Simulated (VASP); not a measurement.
# Cd3S5 (P-62m) in VASP: further runs

Runs on Cd3S5. Level: PBE. Tasks: single point, relaxation of cell and atoms.

All numbers are computed with VASP 6.6.1; they aren't measurements. Logs are shortened: lines on timing, memory, paths and dates and some standing lists are left out, and cuts for length are marked.

## 1. The cell of the first run

It takes space group P-62m (No. 189, hexagonal). The conventional cell has a = 6.822 Å, b = 6.822 Å, c = 5.442 Å, α = 90.00°, β = 90.00°, γ = 120.00°. Within 3.3 Å of Cd (site symmetry m2m) lie 5 S at 2.50 to 2.66 Å. Within 3.1 Å of S (site symmetry 3) lie 2 S at 2.36 to 3.08 Å and 3 Cd at 2.66 Å. Within 3.3 Å of S (site symmetry -62m) lie 3 Cd at 2.50 Å.

The cell was generated, and may not be a known phase.

## 2. Single point, PBE

Input file INCAR:

```
PREC     = Accurate       # precision mode
ENCUT    = 520            # plane-wave cutoff, eV
EDIFF    = 1E-6           # SCF threshold, eV
ISMEAR   = 0              # smearing method
SIGMA    = 0.2            # smearing width, eV
LREAL    = F              # projectors in reciprocal space
LASPH    = T              # aspherical terms in the spheres
NELM     = 60             # most SCF steps
ALGO     = Normal         # electronic algorithm
ISIF     = 2              # what is computed and relaxed
LWAVE    = F              # write WAVECAR
LCHARG   = F              # write CHGCAR
GGA      = PE             # functional
NBANDS   = 43             # bands
```

Input file KPOINTS:

```
Automatic mesh
0
Gamma
  3 3 2
```

Input file POSCAR:

```
Cd3S5
1.0
    6.8220793446      0.0000000000      0.0000000000
   -3.4110396723      5.9080940190      0.0000000000
    0.0000000000      0.0000000000      5.4423534892
Cd S
3 5
Direct
    0.6331955765      0.0000000000      0.5000000000
    0.0000000000      0.6331955765      0.5000000000
    0.3668044235      0.3668044235      0.5000000000
    0.3333333333      0.6666666667      0.2167637323
    0.3333333333      0.6666666667      0.7832362677
    0.6666666667      0.3333333333      0.7832362677
    0.6666666667      0.3333333333      0.2167637323
    0.0000000000      0.0000000000      0.5000000000
```

Potentials or basis: VASP PAW PBE potentials, release 64 (Cd, S).

On the command line:

```console
$ cat potpaw_PBE.64/Cd/POTCAR potpaw_PBE.64/S/POTCAR > POTCAR
$ mpirun -np 1 vasp_std > vasp.out
```

OUTCAR:

```text
PREC = Accurate
   ENCUT = 520
   EDIFF = 1E-6
   ISMEAR = 0
   LREAL = F
   LASPH = T
   NELM = 60
   ISIF = 2
   GGA = PE

 ion  position               nearest neighbor table
   1  0.633  0.000  0.500-   8 2.50   7 2.66   6 2.66   5 2.66   4 2.66   2 3.76   3 3.76   3 3.76
                             2 3.76
   2  0.000  0.633  0.500-   8 2.50   5 2.66   4 2.66   7 2.66   6 2.66   1 3.76   1 3.76   3 3.76
                             3 3.76
   3  0.367  0.367  0.500-   8 2.50   5 2.66   4 2.66   7 2.66   6 2.66   1 3.76   1 3.76   2 3.76
                             2 3.76
   4  0.333  0.667  0.217-   5 2.36   2 2.66   1 2.66   3 2.66
   5  0.333  0.667  0.783-   4 2.36   2 2.66   1 2.66   3 2.66
   6  0.667  0.333  0.783-   7 2.36   1 2.66   2 2.66   3 2.66
   7  0.667  0.333  0.217-   6 2.36   1 2.66   2 2.66   3 2.66
   8  0.000  0.000  0.500-   2 2.50   3 2.50   1 2.50

  LATTYP: Found a hexagonal cell.
 ALAT       =     6.8220793446
 C/A-ratio  =     0.7977558182

  Lattice vectors:

 A1 = (   6.8220793446,   0.0000000000,   0.0000000000)
 A2 = (  -3.4110396723,   5.9080940190,   0.0000000000)
 A3 = (   0.0000000000,   0.0000000000,   5.4423534892)

Analysis of symmetry for initial positions (statically):
=====================================================================
 Subroutine PRICEL returns:
 Original cell was already a primitive cell.

 Routine SETGRP: Setting up the symmetry group for a
 hexagonal supercell.

 Subroutine GETGRP returns: Found 12 space group operations
 (whereof 12 operations were pure point group operations)
 out of a pool of 24 trial point group operations.

The static configuration has the point symmetry D_3h.

Analysis of symmetry for dynamics (positions and initial velocities):
=====================================================================
 Subroutine PRICEL returns:
 Original cell was already a primitive cell.

 Routine SETGRP: Setting up the symmetry group for a
 hexagonal supercell.

 Subroutine GETGRP returns: Found 12 space group operations
 (whereof 12 operations were pure point group operations)
 out of a pool of 24 trial point group operations.

The dynamic configuration has the point symmetry D_3h.

 Subroutine INISYM returns: Found 12 space group operations
 (whereof 12 operations are pure point group operations),
 and found     1 'primitive' translations

----------------------------------------------------------------------------------------

                                     Primitive cell

  volume of cell :     219.3567

  direct lattice vectors                    reciprocal lattice vectors
     6.822079345  0.000000000  0.000000000     0.146582874  0.084629662  0.000000000
    -3.411039672  5.908094019  0.000000000     0.000000000  0.169259324  0.000000000
     0.000000000  0.000000000  5.442353489     0.000000000  0.000000000  0.183744037

  length of vectors
     6.822079345  6.822079345  5.442353489     0.169259324  0.169259324  0.183744037

  position of ions in fractional coordinates (direct lattice)
     0.633195577  0.000000000  0.500000000
     0.000000000  0.633195577  0.500000000
     0.366804423  0.366804423  0.500000000
     0.333333333  0.666666667  0.216763732
     0.333333333  0.666666667  0.783236268
     0.666666667  0.333333333  0.783236268
     0.666666667  0.333333333  0.216763732
     0.000000000  0.000000000  0.500000000

  ion indices of the primitive-cell ions
   primitive index   ion index
                 1           1
                 2           2
                 3           3
                 4           4
                 5           5
                 6           6
                 7           7
                 8           8

----------------------------------------------------------------------------------------

 KPOINTS: Automatic mesh

Automatic generation of k-mesh.
 Grid dimensions read from file:
 generate k-points for:    3    3    2

 Generating k-lattice:

  Cartesian coordinates                     Fractional coordinates (reciprocal lattice)
     0.048860958  0.028209887  0.000000000     0.333333333  0.000000000  0.000000000
     0.000000000  0.056419775  0.000000000     0.000000000  0.333333333  0.000000000
     0.000000000  0.000000000  0.091872018     0.000000000  0.000000000  0.500000000

  Length of vectors
     0.056419775  0.056419775  0.091872018

  Shift w.r.t. Gamma in fractional coordinates (k-lattice)
     0.000000000  0.000000000  0.000000000

 Subroutine IBZKPT returns following result:
 ===========================================

 Found      6 irreducible k-points:

 Following reciprocal coordinates:
            Coordinates               Weight
  0.000000  0.000000  0.000000      1.000000
  0.333333  0.000000  0.000000      6.000000
  0.333333  0.333333  0.000000      2.000000
  0.000000  0.000000  0.500000      1.000000
  0.333333  0.000000  0.500000      6.000000
  0.333333  0.333333  0.500000      2.000000
   k-points           NKPTS =      6   k-points in BZ     NKDIM =      6   number of bands    NBANDS=     43
   number of dos      NEDOS =    301   number of ions     NIONS =      8
   total plane-waves  NPLWV = 116640
   dimension x,y,z NGX =    54 NGY =   54 NGZ =   40
   dimension x,y,z NGXF=   108 NGYF=  108 NGZF=   80
   ions per type =               3   5
   NGX,Y,Z   is equivalent  to a cutoff of  13.16, 13.16, 12.22 a.u.
   NGXF,Y,Z  is equivalent  to a cutoff of  26.32, 26.32, 24.44 a.u.
 SYSTEM =  unknown system
   PREC   = accura    normal or accurate (medium, high low for compatibility)
   ISTART =      0    job   : 0-new  1-cont  2-samecut
   ICHARG =      2    charge: 1-file 2-atom 10-const
   ISPIN  =      1    spin polarized calculation?
   LNONCOLLINEAR =      F non collinear calculations
   LSORBIT =      F    spin-orbit coupling
   LASPH  =      T    aspherical Exc in radial PAW
   ENCUT  =  520.0 eV  38.22 Ry    6.18 a.u.  12.68 12.68 10.12*2*pi/ulx,y,z
   NELM   =     60;   NELMIN=  2; NELMDL= -5     # of ELM steps
   EDIFF  = 0.1E-05   stopping-criterion for ELM
   LREAL  =      F    real-space projection
   EDIFFG = 0.1E-04   stopping-criterion for IOM
   NSW    =      0    number of steps for IOM
   IBRION =     -1    ionic relax: 0-MD 1-quasi-New 2-CG
   NFREE  =      0    steps in history (QN), initial steepest desc. (CG)
   ISIF   =      2    stress and relaxation
   ISYM   =      2    0-nonsym 1-usesym 2-fastsym
   POTIM  = 0.5000    time-step for ionic-motion
   TEBEG  =    0.0;   TEEND  =   0.0 temperature during run
   PSTRESS=    0.0 pullay stress
   NELECT =      66.0000    total number of electrons
   NUPDOWN=      -1.0000    fix difference up-down
   EMIN   =  10.00;   EMAX   =-10.00  energy-range for DOS
   EFERMI =   0.00;   METHOD = LEGACY
   ISMEAR =     0;   SIGMA  =   0.20  broadening in eV -4-tet -1-fermi 0-gaus
   EFERMI_NEDOS =   21; number of points for ismear=-14 and -15
   IALGO  =     38    algorithm
   IMIX   =      4    mixing-type and parameters
     AMIX     =   0.40;   BMIX     =  1.00
     AMIX_MAG =   1.60;   BMIX_MAG =  1.00
  volume/ion in A,a.u.               =      27.42       185.04
  Fermi-wavevector in a.u.,A,eV,Ry     =   1.096998  2.073026 16.373314  1.203405
  Thomas-Fermi vector in A             =   2.233350
   LORBIT       =      0    0 simple, 1 ext, 2 COOP (PROOUT), +10 PAW based schemes
   GGA     = PE    functional components
   LHFCALC =     F    Hartree Fock is set to
   AEXX    =    0.0000 exact exchange contribution
   IVDW    =     0    specifies the selected vdW correction
   LEPSILON=     F    determine dielectric tensor
   LRPA    =     F    only Hartree local field effects (RPA)
 non-spin polarized calculation
 Gauss-broadening in eV      SIGMA  =   0.20
  energy-cutoff  :      520.00
  volume of cell :      219.36
 maximum number of plane-waves:      5918
 NGX is ok and might be reduce to    54

 number of electron      65.9999993 magnetization

 Free energy of the ion-electron system (eV)
  ---------------------------------------------------
  ext. energy  EPLUGINS =         0.00000000
  ---------------------------------------------------
  free energy    TOTEN  =       -24.02250300 eV

  energy without entropy =      -23.90818926  energy(sigma->0) =      -23.96534613

 E-fermi :   0.7888     XC(G=0):  -8.4037

 val. band max:        0.7448377296   @ k =   0.0000   0.0000   0.5000
 cond. band min:       0.9095331906   @ k =   0.3333   0.0000   0.0000
 fundamental gap:      0.1646954610
 Fermi energy:         0.7888388595

 k-point     1 :       0.0000    0.0000    0.0000
  band No.  band energies     occupation
      1     -12.6573      2.00000
      2     -12.2712      2.00000
      3     -10.6473      2.00000
      4     -10.0249      2.00000
      5      -9.9227      2.00000
      6      -7.0551      2.00000
[... 35 lines left out ...]
     42       7.6510      0.00000
     43       7.6513      0.00000

 k-point     2 :       0.3333    0.0000    0.0000
  band No.  band energies     occupation
      1     -12.5742      2.00000
      2     -12.3537      2.00000
      3     -10.6398      2.00000
      4     -10.0082      2.00000
      5      -9.9494      2.00000
      6      -7.0699      2.00000
[... 35 lines left out ...]
     42       7.1801      0.00000
     43       7.4194      0.00000

 k-point     3 :       0.3333    0.3333    0.0000
  band No.  band energies     occupation
      1     -12.4636      2.00000
      2     -12.4636      2.00000
      3     -10.6364      2.00000
      4      -9.9813      2.00000
      5      -9.9813      2.00000
      6      -7.0638      2.00000
[... 35 lines left out ...]
     42       7.7246      0.00000
     43       7.8956      0.00000

 k-point     4 :       0.0000    0.0000    0.5000
  band No.  band energies     occupation
      1     -12.0550      2.00000
      2     -11.9155      2.00000
      3     -11.2197      2.00000
      4     -10.6973      2.00000
      5     -10.5921      2.00000
      6      -7.0065      2.00000
[... 35 lines left out ...]
     42       8.2640      0.00000
     43       8.2640      0.00000

 k-point     5 :       0.3333    0.0000    0.5000
  band No.  band energies     occupation
      1     -12.0263      2.00000
      2     -11.9459      2.00000
      3     -11.0906      2.00000
      4     -10.8024      2.00000
      5     -10.6100      2.00000
      6      -6.9623      2.00000
[... 35 lines left out ...]
     42       7.2198      0.00000
     43       7.3807      0.00000

 k-point     6 :       0.3333    0.3333    0.5000
  band No.  band energies     occupation
      1     -11.9865      2.00000
      2     -11.9865      2.00000
      3     -10.9347      2.00000
      4     -10.9347      2.00000
      5     -10.6302      2.00000
      6      -6.9058      2.00000
[... 35 lines left out ...]
     42       6.9716      0.00000
     43       7.5845      0.00000

------------------------ aborting loop because EDIFF is reached ----------------------------------------

  FORCE on cell =-STRESS in cart. coord.  units (eV):
  Direction    XX          YY          ZZ          XY          YZ          ZX
  --------------------------------------------------------------------------------------
  -------------------------------------------------------------------------------------
  Total        0.4569810      0.4569810      0.1147017      0.0000000     -0.0000000      0.0000000
  in kB        3.3377807      3.3377807      0.8377795      0.0000000     -0.0000000      0.0000000
  external PRESSURE =       2.5044470 kB  Pullay stress =       0.0000000 kB

 VOLUME and BASIS-vectors are now :
 -----------------------------------------------------------------------------
  energy-cutoff  :      520.00
  volume of cell :      219.36
      direct lattice vectors                 reciprocal lattice vectors
     6.822079345  0.000000000  0.000000000     0.146582874  0.084629662  0.000000000
    -3.411039672  5.908094019  0.000000000     0.000000000  0.169259324  0.000000000
     0.000000000  0.000000000  5.442353489     0.000000000  0.000000000  0.183744037

 POSITION                                       TOTAL-FORCE (eV/Angst)
 -----------------------------------------------------------------------------------
      4.31971      0.00000      2.72118         0.055563     -0.000000      0.000000
     -2.15986      3.74098      2.72118        -0.027782      0.048119      0.000000
      1.25118      2.16712      2.72118        -0.027782     -0.048119      0.000000
     -0.00000      3.93873      1.17970        -0.000000      0.000000     -0.042653
     -0.00000      3.93873      4.26265        -0.000000      0.000000      0.042653
      3.41104      1.96936      4.26265        -0.000000      0.000000      0.042653
      3.41104      1.96936      1.17970        -0.000000     -0.000000     -0.042653
      0.00000      0.00000      2.72118        -0.000000     -0.000000      0.000000
 -----------------------------------------------------------------------------------
    total drift:                                0.000007      0.000012     -0.000003

  FREE ENERGIE OF THE ION-ELECTRON SYSTEM (eV)
  ---------------------------------------------------
  free  energy   TOTEN  =       -24.0225029968 eV

  energy  without entropy=      -23.9081892625  energy(sigma->0) =      -23.96534613
```

Wall time 43 s (1 thread of Intel Xeon 6975P-C (Granite Rapids), shared host); peak memory 0.33 GiB.

What came out:

```
Free energy            : -24.0225 eV
Pressure               : 0.3 GPa
Largest force          : 0.056 eV/Å
Band gap on the k mesh : zero (bands 33 and 34 overlap by 0.65 eV)
```

Forces on the atoms (eV/Å):
```
Cd   0.056  0.000  0.000
Cd  -0.028  0.048  0.000
Cd  -0.028 -0.048  0.000
S    0.000  0.000 -0.043
S    0.000  0.000  0.043
S    0.000  0.000  0.043
S    0.000  0.000 -0.043
S    0.000  0.000  0.000
```

Stress tensor (GPa, compression positive):
```
0.33 0.00 0.00
0.00 0.33 0.00
0.00 0.00 0.08
```

Caveat: the k points lie up to 0.58 Å⁻¹ apart, too coarse for converged energies and pressures of a metal; semilocal functionals underestimate gaps, and a narrow one can read as zero.

(Part 1 of 3 ends here.)

The gap in the log of VASP goes by the Fermi energy; the results here count the filled bands.